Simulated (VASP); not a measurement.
# YCdNO (P4/nmm) in VASP: single point with PBE

Aim: the single point of YCdNO with PBE.

Everything below comes from runs of VASP 6.6.1. Logs are shortened: lines on timing, memory, paths and dates and some standing lists are left out, and cuts for length are marked.

**1. The cell of the first run**

Symmetry: P4/nmm, No. 129, tetragonal system. Conventional cell: a = 3.469 Å, b = 3.469 Å, c = 9.558 Å, α = 90.00°, β = 90.00°, γ = 90.00°. Within 3.1 Å of Cd (site symmetry 4mm) lie 5 O at 2.35 to 2.45 Å and 1 N at 2.41 Å. O (site symmetry 4mm) has 5 Cd at 2.35 to 2.45 Å and 1 Y at 2.36 Å within 3.1 Å. Within 3.1 Å of Y (site symmetry 4mm) lie 1 O at 2.36 Å and 5 N at 2.43 to 2.45 Å. Within 3.2 Å of N (site symmetry 4mm) lie 1 Cd at 2.41 Å and 5 Y at 2.43 to 2.45 Å.

**2. Single point, PBE**

Input file INCAR:

```
SYSTEM = YCdNO
ALGO = Normal
EDIFF = 1E-6
ENCUT = 520
GGA = PE
GGA_COMPAT = .False.
ISIF = 2
ISMEAR = 0
LASPH = .True.
LCHARG = .False.
LREAL = .False.
LWAVE = .False.
NBANDS = 44
NELM = 120
PREC = Accurate
SIGMA = 0.03
```

Input file KPOINTS:

```
k-points
0
Gamma
  8 8 4
  0 0 0
```

Input file POSCAR:

```
YCdNO
1.0
    3.4691241551      0.0000000000      0.0000000000
    0.0000000000      3.4691241551      0.0000000000
    0.0000000000      0.0000000000      9.5584013116
Cd O Y N
2 2 2 2
Direct
    0.0000000000      0.0000000000     -0.0040271986
    0.5000000000      0.5000000000      0.2462601874
    0.5000000000      0.5000000000      0.0003850100
    0.0000000000      1.0000000000      0.2418479788
    1.0000000000      1.0000000000      0.4888337508
    0.5000000000      0.5000000000      0.7533992380
    0.5000000000      0.5000000000      0.4986651991
    1.0000000000      1.0000000000      0.7435677897
```

Potentials or basis: VASP PAW PBE potentials, release 64 (Cd, O, Y_sv, N).

Started as:

```sh
$ cat potpaw_PBE.64/Cd/POTCAR potpaw_PBE.64/O/POTCAR potpaw_PBE.64/Y_sv/POTCAR potpaw_PBE.64/N/POTCAR > POTCAR
$ mpirun -np 1 vasp_std > vasp.out
```

OUTCAR:

```text
SYSTEM = YCdNO
   EDIFF = 1E-6
   ENCUT = 520
   GGA = PE
   ISIF = 2
   ISMEAR = 0
   LASPH = .True.
   LREAL = .False.
   NELM = 120
   PREC = Accurate

 ion  position               nearest neighbor table
   1  0.000  0.000  0.996-   4 2.35   8 2.41   3 2.45   3 2.45   3 2.45   3 2.45   6 3.38   6 3.38
                             6 3.38   6 3.38   2 3.43   2 3.43   2 3.43   2 3.43
   2  0.500  0.500  0.246-   3 2.35   7 2.41   4 2.45   4 2.45   4 2.45   4 2.45   5 3.38   5 3.38
                             5 3.38   5 3.38   1 3.43   1 3.43   1 3.43   1 3.43
   3  0.500  0.500  0.000-   2 2.35   6 2.36   1 2.45   1 2.45   1 2.45   1 2.45
   4  0.000  0.000  0.242-   1 2.35   5 2.36   2 2.45   2 2.45   2 2.45   2 2.45
   5  0.000  0.000  0.489-   4 2.36   8 2.43   7 2.45   7 2.45   7 2.45   7 2.45   2 3.38   2 3.38
                             2 3.38   2 3.38   6 3.52   6 3.52   6 3.52   6 3.52
   6  0.500  0.500  0.753-   3 2.36   7 2.43   8 2.45   8 2.45   8 2.45   8 2.45   1 3.38   1 3.38
                             1 3.38   1 3.38   5 3.52   5 3.52   5 3.52   5 3.52
   7  0.500  0.500  0.499-   2 2.41   6 2.43   5 2.45   5 2.45   5 2.45   5 2.45
   8  0.000  0.000  0.744-   1 2.41   5 2.43   6 2.45   6 2.45   6 2.45   6 2.45

  LATTYP: Found a simple tetragonal cell.
 ALAT       =     3.4691241551
 C/A-ratio  =     2.7552779561

  Lattice vectors:

 A1 = (   3.4691241551,   0.0000000000,   0.0000000000)
 A2 = (   0.0000000000,   3.4691241551,   0.0000000000)
 A3 = (   0.0000000000,   0.0000000000,   9.5584013116)

Analysis of symmetry for initial positions (statically):
=====================================================================
 Subroutine PRICEL returns:
 Original cell was already a primitive cell.

 Routine SETGRP: Setting up the symmetry group for a
 simple tetragonal supercell.

 Subroutine GETGRP returns: Found 16 space group operations
 (whereof  8 operations were pure point group operations)
 out of a pool of 16 trial point group operations.

The static configuration has the point symmetry C_4v.
 The point group associated with its full space group is D_4h.

Analysis of symmetry for dynamics (positions and initial velocities):
=====================================================================
 Subroutine PRICEL returns:
 Original cell was already a primitive cell.

 Routine SETGRP: Setting up the symmetry group for a
 simple tetragonal supercell.

 Subroutine GETGRP returns: Found 16 space group operations
 (whereof  8 operations were pure point group operations)
 out of a pool of 16 trial point group operations.

The dynamic configuration has the point symmetry C_4v.
 The point group associated with its full space group is D_4h.

 Subroutine INISYM returns: Found 16 space group operations
 (whereof  8 operations are pure point group operations),
 and found     1 'primitive' translations

----------------------------------------------------------------------------------------

                                     Primitive cell

  volume of cell :     115.0337

  direct lattice vectors                    reciprocal lattice vectors
     3.469124155  0.000000000  0.000000000     0.288257196  0.000000000  0.000000000
     0.000000000  3.469124155  0.000000000     0.000000000  0.288257196  0.000000000
     0.000000000  0.000000000  9.558401312     0.000000000  0.000000000  0.104620006

  length of vectors
     3.469124155  3.469124155  9.558401312     0.288257196  0.288257196  0.104620006

  position of ions in fractional coordinates (direct lattice)
     0.000000000  0.000000000  0.995972801
     0.500000000  0.500000000  0.246260187
     0.500000000  0.500000000  0.000385010
     0.000000000  0.000000000  0.241847979
     0.000000000  0.000000000  0.488833751
     0.500000000  0.500000000  0.753399238
     0.500000000  0.500000000  0.498665199
     0.000000000  0.000000000  0.743567790

  ion indices of the primitive-cell ions
   primitive index   ion index
                 1           1
                 2           2
                 3           3
                 4           4
                 5           5
                 6           6
                 7           7
                 8           8

----------------------------------------------------------------------------------------

 KPOINTS: k-points

Automatic generation of k-mesh.
 Grid dimensions read from file:
 generate k-points for:    8    8    4

 Generating k-lattice:

  Cartesian coordinates                     Fractional coordinates (reciprocal lattice)
     0.036032149  0.000000000  0.000000000     0.125000000  0.000000000  0.000000000
     0.000000000  0.036032149  0.000000000     0.000000000  0.125000000  0.000000000
     0.000000000  0.000000000  0.026155001     0.000000000  0.000000000  0.250000000

  Length of vectors
     0.036032149  0.036032149  0.026155001

  Shift w.r.t. Gamma in fractional coordinates (k-lattice)
     0.000000000  0.000000000  0.000000000

 Subroutine IBZKPT returns following result:
 ===========================================

 Found     45 irreducible k-points:

 Following reciprocal coordinates:
            Coordinates               Weight
  0.000000  0.000000  0.000000      1.000000
  0.125000  0.000000  0.000000      4.000000
  0.250000  0.000000  0.000000      4.000000
  0.375000  0.000000  0.000000      4.000000
  0.500000  0.000000  0.000000      2.000000
  0.125000  0.125000  0.000000      4.000000
[... 16 lines left out ...]
  0.375000  0.125000  0.250000     16.000000
  0.500000  0.125000  0.250000      8.000000
 [... further k-points ...]
   k-points           NKPTS =     45   k-points in BZ     NKDIM =     45   number of bands    NBANDS=     44
   number of dos      NEDOS =    301   number of ions     NIONS =      8
   total plane-waves  NPLWV =  56448
   dimension x,y,z NGX =    28 NGY =   28 NGZ =   72
   dimension x,y,z NGXF=    56 NGYF=   56 NGZF=  144
   ions per type =               2   2   2   2
   NGX,Y,Z   is equivalent  to a cutoff of  13.42, 13.42, 12.52 a.u.
   NGXF,Y,Z  is equivalent  to a cutoff of  26.84, 26.84, 25.05 a.u.
 SYSTEM =  YCdNO
   PREC   = accura    normal or accurate (medium, high low for compatibility)
   ISTART =      0    job   : 0-new  1-cont  2-samecut
   ICHARG =      2    charge: 1-file 2-atom 10-const
   ISPIN  =      1    spin polarized calculation?
   LNONCOLLINEAR =      F non collinear calculations
   LSORBIT =      F    spin-orbit coupling
   LASPH  =      T    aspherical Exc in radial PAW
   ENCUT  =  520.0 eV  38.22 Ry    6.18 a.u.   6.45  6.45 17.77*2*pi/ulx,y,z
   NELM   =    120;   NELMIN=  2; NELMDL= -5     # of ELM steps
   EDIFF  = 0.1E-05   stopping-criterion for ELM
   LREAL  =      F    real-space projection
   EDIFFG = 0.1E-04   stopping-criterion for IOM
   NSW    =      0    number of steps for IOM
   IBRION =     -1    ionic relax: 0-MD 1-quasi-New 2-CG
   NFREE  =      0    steps in history (QN), initial steepest desc. (CG)
   ISIF   =      2    stress and relaxation
   ISYM   =      2    0-nonsym 1-usesym 2-fastsym
   POTIM  = 0.5000    time-step for ionic-motion
   TEBEG  =    0.0;   TEEND  =   0.0 temperature during run
   PSTRESS=    0.0 pullay stress
   NELECT =      68.0000    total number of electrons
   NUPDOWN=      -1.0000    fix difference up-down
   EMIN   =  10.00;   EMAX   =-10.00  energy-range for DOS
   EFERMI =   0.00;   METHOD = LEGACY
   ISMEAR =     0;   SIGMA  =   0.03  broadening in eV -4-tet -1-fermi 0-gaus
   EFERMI_NEDOS =   21; number of points for ismear=-14 and -15
   IALGO  =     38    algorithm
   IMIX   =      4    mixing-type and parameters
     AMIX     =   0.40;   BMIX     =  1.00
     AMIX_MAG =   1.60;   BMIX_MAG =  1.00
  volume/ion in A,a.u.               =      14.38        97.04
  Fermi-wavevector in a.u.,A,eV,Ry     =   1.373945  2.596380 25.684072  1.887726
  Thomas-Fermi vector in A             =   2.499417
   LORBIT       =      0    0 simple, 1 ext, 2 COOP (PROOUT), +10 PAW based schemes
   GGA     = PE    functional components
   LHFCALC =     F    Hartree Fock is set to
   AEXX    =    0.0000 exact exchange contribution
   IVDW    =     0    specifies the selected vdW correction
   LEPSILON=     F    determine dielectric tensor
   LRPA    =     F    only Hartree local field effects (RPA)
 non-spin polarized calculation
 Gauss-broadening in eV      SIGMA  =   0.03
  energy-cutoff  :      520.00
  volume of cell :      115.03
 maximum number of plane-waves:      3140
 NGX is ok and might be reduce to    28
   NGX = 13   NGY = 13   NGZ = 35

 number of electron      67.9999996 magnetization

 Free energy of the ion-electron system (eV)
  ---------------------------------------------------
  ext. energy  EPLUGINS =         0.00000000
  ---------------------------------------------------
  free energy    TOTEN  =       -52.28900076 eV

  energy without entropy =      -52.28900076  energy(sigma->0) =      -52.28900076

 E-fermi :   3.3883     XC(G=0): -11.2320

 val. band max:        3.2849622588   @ k =   0.0000   0.0000   0.5000
 cond. band min:       3.4867197392   @ k =   0.0000   0.0000   0.0000
 fundamental gap:      0.2017574804
 Fermi energy:         3.3882560907

 k-point     1 :       0.0000    0.0000    0.0000
  band No.  band energies     occupation
      1     -37.7317      2.00000
      2     -37.6698      2.00000
      3     -18.1661      2.00000
      4     -17.8022      2.00000
      5     -17.6109      2.00000
      6     -17.6109      2.00000
[... 36 lines left out ...]
     43       9.4768      0.00000
     44       9.6978      0.00000

 k-point     2 :       0.1250    0.0000    0.0000
  band No.  band energies     occupation
      1     -37.7239      2.00000
      2     -37.6666      2.00000
      3     -18.1544      2.00000
      4     -17.8516      2.00000
      5     -17.6523      2.00000
      6     -17.5955      2.00000
[... 36 lines left out ...]
     43       9.4128      0.00000
     44       9.6775      0.00000

 k-point     3 :       0.2500    0.0000    0.0000
  band No.  band energies     occupation
      1     -37.7039      2.00000
      2     -37.6599      2.00000
      3     -18.1462      2.00000
      4     -18.0155      2.00000
      5     -17.7480      2.00000
      6     -17.7034      2.00000
[... 36 lines left out ...]
     43       9.8728      0.00000
     44      10.2909      0.00000

 k-point     4 :       0.3750    0.0000    0.0000
  band No.  band energies     occupation
      1     -37.6804      2.00000
      2     -37.6566      2.00000
      3     -18.2094      2.00000
      4     -18.1921      2.00000
      5     -17.8265      2.00000
      6     -17.7456      2.00000
[... 882 lines left out ...]
     43       9.4829      0.00000
     44      10.1925      0.00000

 k-point    23 :       0.3750    0.1250    0.2500
  band No.  band energies     occupation
      1     -37.6743      2.00000
      2     -37.6522      2.00000
      3     -18.1831      2.00000
      4     -18.1602      2.00000
      5     -17.8218      2.00000
      6     -17.7580      2.00000
[... 36 lines left out ...]
     43       9.3120      0.00000
     44      10.0218      0.00000

 k-point    24 :       0.5000    0.1250    0.2500
  band No.  band energies     occupation
      1     -37.6577      2.00000
      2     -37.6577      2.00000
      3     -18.2308      2.00000
      4     -18.2308      2.00000
      5     -17.7968      2.00000
      6     -17.7968      2.00000
[... 36 lines left out ...]
     43       9.6660      0.00000
     44       9.6660      0.00000

 [... further k-points ...]

------------------------ aborting loop because EDIFF is reached ----------------------------------------

  FORCE on cell =-STRESS in cart. coord.  units (eV):
  Direction    XX          YY          ZZ          XY          YZ          ZX
  --------------------------------------------------------------------------------------
  -------------------------------------------------------------------------------------
  Total       -0.5127503     -0.5127503     -3.3047068      0.0000000      0.0000000     -0.0000000
  in kB       -7.1415352     -7.1415352    -46.0276251      0.0000000      0.0000000     -0.0000000
  external PRESSURE =     -20.1035652 kB  Pullay stress =       0.0000000 kB

 VOLUME and BASIS-vectors are now :
 -----------------------------------------------------------------------------
  energy-cutoff  :      520.00
  volume of cell :      115.03
      direct lattice vectors                 reciprocal lattice vectors
     3.469124155  0.000000000  0.000000000     0.288257196  0.000000000  0.000000000
     0.000000000  3.469124155  0.000000000     0.000000000  0.288257196  0.000000000
     0.000000000  0.000000000  9.558401312     0.000000000  0.000000000  0.104620006

 POSITION                                       TOTAL-FORCE (eV/Angst)
 -----------------------------------------------------------------------------------
      0.00000      0.00000      9.51991        -0.000000     -0.000000     -0.008391
      1.73456      1.73456      2.35385         0.000000      0.000000      0.008391
      1.73456      1.73456      0.00368         0.000000      0.000000     -0.034224
      0.00000      0.00000      2.31168        -0.000000     -0.000000      0.034224
      0.00000      0.00000      4.67247        -0.000000     -0.000000      0.020372
      1.73456      1.73456      7.20129        -0.000000      0.000000     -0.020372
      1.73456      1.73456      4.76644        -0.000000     -0.000000      0.050858
      0.00000      0.00000      7.10732        -0.000000      0.000000     -0.050858
 -----------------------------------------------------------------------------------
    total drift:                                0.000000      0.000000      0.000030

  FREE ENERGIE OF THE ION-ELECTRON SYSTEM (eV)
  ---------------------------------------------------
  free  energy   TOTEN  =       -52.2890007588 eV

  energy  without entropy=      -52.2890007560  energy(sigma->0) =      -52.28900076
```

Wall time 8.6 min (1 thread of Intel Xeon 8259CL, shared host); peak memory 0.38 GiB.

What came out:

```yaml
Free_energy: -52.2890 eV
Pressure: -2.0 GPa
Largest_force: 0.051 eV/Å
Band_gap_on_the_k_mesh: 0.20 eV (least direct gap 0.21 eV)
```

Forces in eV/Å, atoms in the order of the input:
```
Cd   0.000  0.000 -0.008
Cd   0.000  0.000  0.008
O    0.000  0.000 -0.034
O    0.000  0.000  0.034
Y    0.000  0.000  0.020
Y    0.000  0.000 -0.020
N    0.000  0.000  0.051
N    0.000  0.000 -0.051
```

Caveat: semilocal functionals underestimate gaps, and a narrow one can read as zero. A k mesh can miss the band edges.
